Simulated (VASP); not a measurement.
Wanted: the native input for a VASP 6.6.1 run.

```
Task                   : single point
Functional             : PBE
Potentials or basis    : VASP PAW PBE potentials, release 64 (Sb)
Cutoff                 : 500 eV
k mesh                 : 10 × 10 × 6
Occupations            : gaussian, width 0.15 eV
Spin                   : no spin polarisation
Dipole correction      : no
Further INCAR settings : ALGO = Normal; EDIFF = 1e-06; NBANDS = 12
```

The structure of Sb lies in POSCAR:

```
Sb
1.0
    3.3953106987      0.0000000000      0.0000000000
   -1.6976553493      2.9404257321      0.0000000000
    0.0000000000      0.0000000000      5.3325750613
Sb
2
Direct
    0.3333333333      0.6666666667      0.2500000000
    0.6666666667      0.3333333333      0.7500000000
```

This isn't the form of Sb at room conditions, which is rhombohedral.

One way to write it, as run:

INCAR

```
PREC = Accurate
ENCUT = 500
EDIFF = 1E-6
ISMEAR = 0
SIGMA = 0.15
LREAL = F
LASPH = T
NELM = 120
ALGO = Normal
ISIF = 2
LWAVE = F
LCHARG = F
GGA = PE
NBANDS = 12
GGA_COMPAT = F
```

KPOINTS

```
Automatic mesh
0
Gamma
  10 10 6
```

Potentials or basis: VASP PAW PBE potentials, release 64 (Sb).

Launch:

```console
$ cat potpaw_PBE.64/Sb/POTCAR > POTCAR
$ mpirun -np 1 vasp_std > vasp.out
```

Results of the run:

```json
{"Pressure": "1.9 GPa", "Band gap on the k mesh": "zero (bands 5 and 6 overlap by 7.01 eV)"}
```

Caveat: spin-orbit coupling is left out, which moves the levels of the heavy elements.

It took 20 s on 1 thread of AMD EPYC 7R13 Processor (Zen 3) (shared host), peak memory 0.16 GiB.
